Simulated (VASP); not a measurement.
A run of VASP 6.6.1:

Contents of INCAR:

```
  PREC = Accurate
  ENCUT = 520
  EDIFF = 1E-8
  ISMEAR = -1
  SIGMA = 0.05
  LREAL = F
  LASPH = T
  NELM = 100
  ALGO = Normal
  ISIF = 2
  LWAVE = F
  LCHARG = F
  GGA = CA
  LEFG = T
  NBANDS = 18
```

The input KPOINTS:

```
Automatic mesh
0
Gamma
  10 10 8
```

File POSCAR:

```
HgPt
1.0
    2.9710000000      0.0000000000      0.0000000000
    0.0000000000      2.9710000000      0.0000000000
    0.0000000000      0.0000000000      3.8250000000
Hg Pt
1 1
Direct
   -0.0450000000     -0.0450000000     -0.0450000000
    0.5450000000      0.5450000000      0.5450000000
```

Potentials or basis: VASP PAW LDA potentials, release 64 (Hg, Pt).

Command:

```bash
$ cat potpaw_LDA.64/Hg/POTCAR potpaw_LDA.64/Pt/POTCAR > POTCAR
$ mpirun -np 1 vasp_std > vasp.out
```

Hardware: 1 thread of Oxide Virtual Turin-like Processor, on a shared host.

**Question.** How long does it take, and how much memory?

**Answer.** Wall time 3.2 min on 1 thread of Oxide Virtual Turin-like Processor, on a shared host, peak memory 0.21 GiB. Counts: scf iterations 14, k points 227.
